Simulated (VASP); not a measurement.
# Cr2O (antifluorite type) (Fm-3m) in VASP: notebook

The runs below take Cr2O (antifluorite type) through single point, with PBE.

All numbers are computed with VASP 6.6.1; they aren't measurements. Logs are shortened: lines on timing, memory, paths and dates and some standing lists are left out, and cuts for length are marked.

**1. The cell of the first run**

It takes space group Fm-3m (No. 225, cubic). The conventional cell has a = 5.022 Å, b = 5.022 Å, c = 5.022 Å, α = 90.00°, β = 90.00°, γ = 90.00°. Within 2.9 Å of Cr (site symmetry -43m) lie 4 O at 2.17 Å and 6 Cr at 2.51 Å. Within 2.9 Å of O (site symmetry m-3m) lie 8 Cr at 2.17 Å.

**2. Single point, PBE**

File INCAR:

```
PREC     = Accurate       # precision mode
ENCUT    = 600            # plane-wave cutoff, eV
EDIFF    = 1E-6           # SCF threshold, eV
ISMEAR   = -1             # smearing method
SIGMA    = 0.06122561905347299 # smearing width, eV
LREAL    = F              # projectors in reciprocal space
LASPH    = T              # aspherical terms in the spheres
NELM     = 120            # most SCF steps
ALGO     = Normal         # electronic algorithm
ISIF     = 2              # what is computed and relaxed
LWAVE    = F              # write WAVECAR
LCHARG   = F              # write CHGCAR
GGA      = PE             # functional
NBANDS   = 22             # bands
GGA_COMPAT= F
```

File KPOINTS:

```
Automatic mesh
0
Gamma
  13 13 13
```

File POSCAR:

```
Cr2O
1.0
    0.0000000000      2.5108491552      2.5108491552
    2.5108491552      0.0000000000      2.5108491552
    2.5108491552      2.5108491552      0.0000000000
Cr O
2 1
Direct
    0.2500000000      0.2500000000      0.2500000000
    0.7500000000      0.7500000000      0.7500000000
    0.0000000000      0.0000000000      0.0000000000
```

Potentials or basis: VASP PAW PBE potentials, release 64 (Cr_pv, O).

On the command line:

```
$ cat potpaw_PBE.64/Cr_pv/POTCAR potpaw_PBE.64/O/POTCAR > POTCAR
$ mpirun -np 1 vasp_std > vasp.out
```

OUTCAR:

```text
PREC = Accurate
   ENCUT = 600
   EDIFF = 1E-6
   ISMEAR = -1
   LREAL = F
   LASPH = T
   NELM = 120
   ISIF = 2
   GGA = PE

 ion  position               nearest neighbor table
   1  0.250  0.250  0.250-   3 2.17   3 2.17   3 2.17   3 2.17   2 2.51   2 2.51   2 2.51   2 2.51
                             2 2.51   2 2.51
   2  0.750  0.750  0.750-   3 2.17   3 2.17   3 2.17   3 2.17   1 2.51   1 2.51   1 2.51   1 2.51
                             1 2.51   1 2.51
   3  0.000  0.000  0.000-   2 2.17   2 2.17   2 2.17   1 2.17   2 2.17   1 2.17   1 2.17   1 2.17

  LATTYP: Found a face centered cubic cell.
 ALAT       =     5.0216983104

  Lattice vectors:

 A1 = (   0.0000000000,   2.5108491552,   2.5108491552)
 A2 = (   2.5108491552,   0.0000000000,   2.5108491552)
 A3 = (   2.5108491552,   2.5108491552,   0.0000000000)

Analysis of symmetry for initial positions (statically):
=====================================================================
 Subroutine PRICEL returns:
 Original cell was already a primitive cell.

 Routine SETGRP: Setting up the symmetry group for a
 face centered cubic supercell.

 Subroutine GETGRP returns: Found 48 space group operations
 (whereof 48 operations were pure point group operations)
 out of a pool of 48 trial point group operations.

The static configuration has the point symmetry O_h .

Analysis of symmetry for dynamics (positions and initial velocities):
=====================================================================
 Subroutine PRICEL returns:
 Original cell was already a primitive cell.

 Routine SETGRP: Setting up the symmetry group for a
 face centered cubic supercell.

 Subroutine GETGRP returns: Found 48 space group operations
 (whereof 48 operations were pure point group operations)
 out of a pool of 48 trial point group operations.

The dynamic configuration has the point symmetry O_h .

 Subroutine INISYM returns: Found 48 space group operations
 (whereof 48 operations are pure point group operations),
 and found     1 'primitive' translations

----------------------------------------------------------------------------------------

                                     Primitive cell

  volume of cell :      31.6586

  direct lattice vectors                    reciprocal lattice vectors
     0.000000000  2.510849155  2.510849155    -0.199135818  0.199135818  0.199135818
     2.510849155  0.000000000  2.510849155     0.199135818 -0.199135818  0.199135818
     2.510849155  2.510849155  0.000000000     0.199135818  0.199135818 -0.199135818

  length of vectors
     3.550876928  3.550876928  3.550876928     0.344913354  0.344913354  0.344913354

  position of ions in fractional coordinates (direct lattice)
     0.250000000  0.250000000  0.250000000
     0.750000000  0.750000000  0.750000000
     0.000000000  0.000000000  0.000000000

  ion indices of the primitive-cell ions
   primitive index   ion index
                 1           1
                 2           2
                 3           3

----------------------------------------------------------------------------------------

 KPOINTS: Automatic mesh

Automatic generation of k-mesh.
 Grid dimensions read from file:
 generate k-points for:   13   13   13

 Generating k-lattice:

  Cartesian coordinates                     Fractional coordinates (reciprocal lattice)
    -0.015318140  0.015318140  0.015318140     0.076923077  0.000000000  0.000000000
     0.015318140 -0.015318140  0.015318140     0.000000000  0.076923077  0.000000000
     0.015318140  0.015318140 -0.015318140     0.000000000  0.000000000  0.076923077

  Length of vectors
     0.026531796  0.026531796  0.026531796

  Shift w.r.t. Gamma in fractional coordinates (k-lattice)
     0.000000000  0.000000000  0.000000000

 Subroutine IBZKPT returns following result:
 ===========================================

 Found     84 irreducible k-points:

 Following reciprocal coordinates:
            Coordinates               Weight
  0.000000  0.000000  0.000000      1.000000
  0.076923  0.000000  0.000000      8.000000
  0.153846  0.000000  0.000000      8.000000
  0.230769  0.000000  0.000000      8.000000
  0.307692  0.000000  0.000000      8.000000
  0.384615  0.000000  0.000000      8.000000
[... 16 lines left out ...]
  0.384615  0.153846  0.000000     24.000000
  0.461538  0.153846  0.000000     24.000000
 [... further k-points ...]
   k-points           NKPTS =     84   k-points in BZ     NKDIM =     84   number of bands    NBANDS=     22
   number of dos      NEDOS =    301   number of ions     NIONS =      3
   total plane-waves  NPLWV =  21952
   dimension x,y,z NGX =    28 NGY =   28 NGZ =   28
   dimension x,y,z NGXF=    56 NGYF=   56 NGZF=   56
   ions per type =               2   1
   NGX,Y,Z   is equivalent  to a cutoff of  13.11, 13.11, 13.11 a.u.
   NGXF,Y,Z  is equivalent  to a cutoff of  26.22, 26.22, 26.22 a.u.
 SYSTEM =  unknown system
   PREC   = accura    normal or accurate (medium, high low for compatibility)
   ISTART =      0    job   : 0-new  1-cont  2-samecut
   ICHARG =      2    charge: 1-file 2-atom 10-const
   ISPIN  =      1    spin polarized calculation?
   LNONCOLLINEAR =      F non collinear calculations
   LSORBIT =      F    spin-orbit coupling
   LASPH  =      T    aspherical Exc in radial PAW
   ENCUT  =  600.0 eV  44.10 Ry    6.64 a.u.   7.09  7.09  7.09*2*pi/ulx,y,z
   NELM   =    120;   NELMIN=  2; NELMDL= -5     # of ELM steps
   EDIFF  = 0.1E-05   stopping-criterion for ELM
   LREAL  =      F    real-space projection
   EDIFFG = 0.1E-04   stopping-criterion for IOM
   NSW    =      0    number of steps for IOM
   IBRION =     -1    ionic relax: 0-MD 1-quasi-New 2-CG
   NFREE  =      0    steps in history (QN), initial steepest desc. (CG)
   ISIF   =      2    stress and relaxation
   ISYM   =      2    0-nonsym 1-usesym 2-fastsym
   POTIM  = 0.5000    time-step for ionic-motion
   TEBEG  =    0.0;   TEEND  =   0.0 temperature during run
   PSTRESS=    0.0 pullay stress
   NELECT =      30.0000    total number of electrons
   NUPDOWN=      -1.0000    fix difference up-down
   EMIN   =  10.00;   EMAX   =-10.00  energy-range for DOS
   EFERMI =   0.00;   METHOD = LEGACY
   ISMEAR =    -1;   SIGMA  =   0.06  broadening in eV -4-tet -1-fermi 0-gaus
   EFERMI_NEDOS =   21; number of points for ismear=-14 and -15
   IALGO  =     38    algorithm
   IMIX   =      4    mixing-type and parameters
     AMIX     =   0.40;   BMIX     =  1.00
     AMIX_MAG =   1.60;   BMIX_MAG =  1.00
  volume/ion in A,a.u.               =      10.55        71.21
  Fermi-wavevector in a.u.,A,eV,Ry     =   1.607995  3.038669 35.179865  2.585647
  Thomas-Fermi vector in A             =   2.703935
   LORBIT       =      0    0 simple, 1 ext, 2 COOP (PROOUT), +10 PAW based schemes
   GGA     = PE    functional components
   LHFCALC =     F    Hartree Fock is set to
   AEXX    =    0.0000 exact exchange contribution
   IVDW    =     0    specifies the selected vdW correction
   LEPSILON=     F    determine dielectric tensor
   LRPA    =     F    only Hartree local field effects (RPA)
 non-spin polarized calculation
  energy-cutoff  :      600.00
  volume of cell :       31.66
 maximum number of plane-waves:      1069
   NGX = 15   NGY = 15   NGZ = 15

 number of electron      30.0000012 magnetization

 Free energy of the ion-electron system (eV)
  ---------------------------------------------------
  ext. energy  EPLUGINS =         0.00000000
  ---------------------------------------------------
  free energy    TOTEN  =       -23.08085464 eV

  energy without entropy =      -23.01718970  energy(sigma->0) =      -23.04902217

 E-fermi :  10.1535     XC(G=0): -12.9696

 val. band max:       10.1498745787   @ k =  -0.3846   0.4615   0.1538
 cond. band min:      10.1560835186   @ k =   0.3077   0.2308   0.0769
 fundamental gap:      0.0062089399
 Fermi energy:        10.1534779689

 k-point     1 :       0.0000    0.0000    0.0000
  band No.  band energies     occupation
      1     -33.3440      2.00000
      2     -33.3440      2.00000
      3     -33.3440      2.00000
      4     -32.9261      2.00000
      5     -32.9261      2.00000
      6     -32.9261      2.00000
[... 14 lines left out ...]
     21      12.6242      0.00000
     22      17.5834      0.00000

 k-point     2 :       0.0769    0.0000    0.0000
  band No.  band energies     occupation
      1     -33.3399      2.00000
      2     -33.3385      2.00000
      3     -33.3385      2.00000
      4     -32.9348      2.00000
      5     -32.9327      2.00000
      6     -32.9327      2.00000
[... 14 lines left out ...]
     21      12.4746      0.00000
     22      17.5825      0.00000

 k-point     3 :       0.1538    0.0000    0.0000
  band No.  band energies     occupation
      1     -33.3276      2.00000
      2     -33.3220      2.00000
      3     -33.3220      2.00000
      4     -32.9600      2.00000
      5     -32.9520      2.00000
      6     -32.9520      2.00000
[... 14 lines left out ...]
     21      12.0808      0.00000
     22      17.5793      0.00000

 k-point     4 :       0.2308    0.0000    0.0000
  band No.  band energies     occupation
      1     -33.3072      2.00000
      2     -33.2954      2.00000
      3     -33.2954      2.00000
      4     -32.9984      2.00000
      5     -32.9826      2.00000
      6     -32.9826      2.00000
[... 14 lines left out ...]
     21      11.7716      0.00000
     22      16.9994      0.00000

 k-point     5 :       0.3077    0.0000    0.0000
  band No.  band energies     occupation
      1     -33.2788      2.00000
      2     -33.2598      2.00000
      3     -33.2598      2.00000
      4     -33.0458      2.00000
      5     -33.0224      2.00000
      6     -33.0224      2.00000
[... 417 lines left out ...]
 k-point    22 :       0.3077    0.1538    0.0000
  band No.  band energies     occupation
      1     -33.3562      2.00000
      2     -33.3517      2.00000
      3     -33.1827      2.00000
      4     -33.1262      2.00000
      5     -32.9355      2.00000
      6     -32.9311      2.00000
[... 14 lines left out ...]
     21      12.2318      0.00000
     22      17.3013      0.00000

 k-point    23 :       0.3846    0.1538    0.0000
  band No.  band energies     occupation
      1     -33.3381      2.00000
      2     -33.3283      2.00000
      3     -33.2429      2.00000
      4     -33.0717      2.00000
      5     -32.9667      2.00000
      6     -32.9580      2.00000
[... 14 lines left out ...]
     21      12.0584      0.00000
     22      16.2791      0.00000

 k-point    24 :       0.4615    0.1538    0.0000
  band No.  band energies     occupation
      1     -33.3124      2.00000
      2     -33.2936      2.00000
      3     -33.2928      2.00000
      4     -33.0210      2.00000
      5     -33.0076      2.00000
      6     -32.9953      2.00000
[... 14 lines left out ...]
     21      12.3741      0.00000
     22      15.3488      0.00000

 [... further k-points ...]

------------------------ aborting loop because EDIFF is reached ----------------------------------------

  FORCE on cell =-STRESS in cart. coord.  units (eV):
  Direction    XX          YY          ZZ          XY          YZ          ZX
  --------------------------------------------------------------------------------------
  -------------------------------------------------------------------------------------
  Total       -1.4547221     -1.4547221     -1.4547221     -0.0000000     -0.0000000     -0.0000000
  in kB      -73.6204988    -73.6204988    -73.6204988     -0.0000000     -0.0000000     -0.0000000
  external PRESSURE =     -73.6204988 kB  Pullay stress =       0.0000000 kB

 VOLUME and BASIS-vectors are now :
 -----------------------------------------------------------------------------
  energy-cutoff  :      600.00
  volume of cell :       31.66
      direct lattice vectors                 reciprocal lattice vectors
     0.000000000  2.510849155  2.510849155    -0.199135818  0.199135818  0.199135818
     2.510849155  0.000000000  2.510849155     0.199135818 -0.199135818  0.199135818
     2.510849155  2.510849155  0.000000000     0.199135818  0.199135818 -0.199135818

 POSITION                                       TOTAL-FORCE (eV/Angst)
 -----------------------------------------------------------------------------------
      1.25542      1.25542      1.25542        -0.000000      0.000000     -0.000000
      3.76627      3.76627      3.76627         0.000000      0.000000      0.000000
      0.00000      0.00000      0.00000         0.000000     -0.000000      0.000000
 -----------------------------------------------------------------------------------
    total drift:                                0.000000      0.000000      0.000000

  FREE ENERGIE OF THE ION-ELECTRON SYSTEM (eV)
  ---------------------------------------------------
  free  energy   TOTEN  =       -23.0808546369 eV

  energy  without entropy=      -23.0171897033  energy(sigma->0) =      -23.04902217
```

Wall time 42 s (1 thread of AMD EPYC 9R45 (Zen 5), shared host); peak memory 0.17 GiB.

Results:

```
Free energy            : -23.0809 eV
Pressure               : -7.4 GPa
Band gap on the k mesh : zero (bands 15 and 16 overlap by 0.96 eV)
```

Levels at points of the mesh, in eV from the Fermi level:
```
           k point  band 11  band 12  band 13  band 14  band 15  band 16  band 17  band 18  band 19  band 20
(0.00, 0.00, 0.00)    -3.35    -3.21    -3.21     0.67     0.67     0.67     1.32     1.32     1.32     2.47
```

Caveat: the cell stands under tension; the run has no spin polarisation. With open d or f shells a metallic result of PBE can be an artefact of self-interaction; +U or a hybrid may open a gap.

**3. Single point, PBE**

File INCAR:

```
SYSTEM = Cr2O
ALGO = Normal
EDIFF = 1E-6
ENCUT = 600
GGA = PE
GGA_COMPAT = .False.
ISIF = 2
ISMEAR = -1
LASPH = .True.
LCHARG = .False.
LREAL = .False.
LWAVE = .False.
NBANDS = 22
NELM = 120
PREC = Accurate
SIGMA = 0.06122561905347299
```

File KPOINTS:

```
k-points
0
Gamma
  13 13 13
  0 0 0
```

POSCAR is that of step 2.

Potentials or basis: VASP PAW PBE potentials, release 64 (Cr_pv, O).

On the command line:

```
$ cat potpaw_PBE.64/Cr_pv/POTCAR potpaw_PBE.64/O/POTCAR > POTCAR
$ mpirun -np 1 vasp_std > vasp.out
```

Run time: 42 s. Hardware: 1 thread of AMD EPYC 9R45 (Zen 5), shared host; peak memory 0.17 GiB.

Results (log left out):

```yaml
Free_energy: -23.0809 eV
Pressure: -7.4 GPa
Band_gap_on_the_k_mesh: zero (bands 15 and 16 overlap by 0.96 eV)
```

Levels at points of the mesh, in eV from the Fermi level:
```
           k point  band 12  band 13  band 14  band 15  band 16  band 17  band 18  band 19
(0.00, 0.00, 0.00)    -3.21    -3.21     0.67     0.67     0.67     1.32     1.32     1.32
```

Caveat: the cell stands under tension; the run has no spin polarisation. With open d or f shells a metallic result of PBE can be an artefact of self-interaction; +U or a hybrid may open a gap.

**4. Single point, PBE**

This run uses another cell than the first one, of 10.76 Å³/atom.

File INCAR:

```
SYSTEM = Cr2O
ALGO = Normal ; EDIFF = 1E-6
ENCUT = 600 ; GGA = PE
GGA_COMPAT = .FALSE. ; ISIF = 2
ISMEAR = -1 ; LASPH = .TRUE.
LCHARG = .FALSE. ; LREAL = .FALSE.
LWAVE = .FALSE. ; NBANDS = 22
NELM = 120 ; PREC = Accurate
SIGMA = 0.06122561905347299
```

File KPOINTS:

```
k-points
0
G
  13 13 13
  0 0 0
```

File POSCAR:

```
Cr2O
1.0
    0.0000000000      2.5268422562      2.5268422562
    2.5268422562      0.0000000000      2.5268422562
    2.5268422562      2.5268422562      0.0000000000
Cr O
2 1
Direct
    0.2500000000      0.2500000000      0.2500000000
    0.7500000000      0.7500000000      0.7500000000
    0.0000000000      0.0000000000      0.0000000000
```

On the command line:

```
$ cat potpaw_PBE.64/Cr_pv/POTCAR potpaw_PBE.64/O/POTCAR > POTCAR
$ mpirun -np 1 vasp_std > vasp.out
```

It took 50 s on 1 thread of AMD EPYC 9R45 (Zen 5), shared host; peak memory 0.18 GiB.

It converged, with:

```
Free energy            : -23.0480 eV
Pressure               : -10.5 GPa
Band gap on the k mesh : zero (bands 15 and 16 overlap by 0.93 eV)
```

Levels at points of the mesh, in eV from the Fermi level:
| k point | band 11 | band 12 | band 13 | band 14 | band 15 | band 16 | band 17 | band 18 | band 19 | band 20 |
| --- | --- | --- | --- | --- | --- | --- | --- | --- | --- | --- |
| (0.00, 0.00, 0.00) | -3.36 | -3.12 | -3.12 | 0.65 | 0.65 | 0.65 | 1.29 | 1.29 | 1.29 | 2.41 |

Caveat: the cell stands under tension; the run has no spin polarisation.

**5. Single point, PBE**

This run uses another cell than the first one, of 9.54 Å³/atom.

File INCAR:

```
SYSTEM = Cr2O
ALGO     = Normal         ! electronic algorithm
EDIFF    = 1E-6           ! SCF threshold, eV
ENCUT    = 600            ! plane-wave cutoff, eV
GGA      = PE             ! functional
GGA_COMPAT= .False.      
ISIF     = 2              ! what is computed and relaxed
ISMEAR   = -1             ! smearing method
LASPH    = .True.         ! aspherical terms in the spheres
LCHARG   = .True.         ! write CHGCAR
LELF     = .True.         ! ELF
LREAL    = .False.        ! projectors in reciprocal space
LVHAR    = .True.       
LWAVE    = .False.        ! write WAVECAR
NBANDS   = 22             ! bands
NELM     = 120            ! most SCF steps
PREC     = Accurate       ! precision mode
SIGMA    = 0.06122561905347299 ! smearing width, eV
```

File KPOINTS:

```
k-points
0
Gamma
  19 19 19
  0 0 0
```

File POSCAR:

```
Cr2O
1.0
    0.0000000000      2.4276465720      2.4276465720
    2.4276465720      0.0000000000      2.4276465720
    2.4276465720      2.4276465720      0.0000000000
Cr O
2 1
Direct
    0.2500000000      0.2500000000      0.2500000000
    0.7500000000      0.7500000000      0.7500000000
    0.0000000000      0.0000000000      0.0000000000
```

On the command line:

```
$ cat potpaw_PBE.64/Cr_pv/POTCAR potpaw_PBE.64/O/POTCAR > POTCAR
$ mpirun -np 1 vasp_std > vasp.out
```

Wall time 1.8 min (1 thread of AMD EPYC 9R45 (Zen 5), shared host); peak memory 0.24 GiB.

The run converged. Its results:

| Item | Value |
| --- | --- |
| Free energy | -23.0243 eV |
| Pressure | 14.8 GPa |
| Band gap on the k mesh | zero (bands 15 and 16 overlap by 1.17 eV) |

Levels at points of the mesh, in eV from the Fermi level:
```
           k point  band 12  band 13  band 14  band 15  band 16  band 17  band 18  band 19
(0.00, 0.00, 0.00)    -3.71    -3.28     0.78     0.78     0.78     1.50     1.50     1.50
```

Caveat: the cell stands under pressure; the run has no spin polarisation.

**6. Summary**

| cell | k mesh | gap on the mesh (eV) | pressure (GPa) |
| --- | --- | --- | --- |
| a = 3.551 Å, angles 60.0°, 3 atoms | 13 × 13 × 13 | none | -7.4 |
| a = 3.573 Å, angles 60.0°, 3 atoms | 13 × 13 × 13 | none | -10.5 |
| a = 3.433 Å, angles 60.0°, 3 atoms | 19 × 19 × 19 | none | 14.8 |

Alike in all rows: task single point; level PBE; potentials or basis VASP PAW PBE potentials, release 64 (Cr_pv, O); no spin polarisation; cutoff (eV) 600; smearing fermi-dirac 0.0612256 eV.

Caveats: the run has no spin polarisation; the cell stands under tension (at least some runs); the cell stands under pressure (at least some runs).

Total energies depend on the potentials used, so only differences within one code and one set of settings carry meaning.
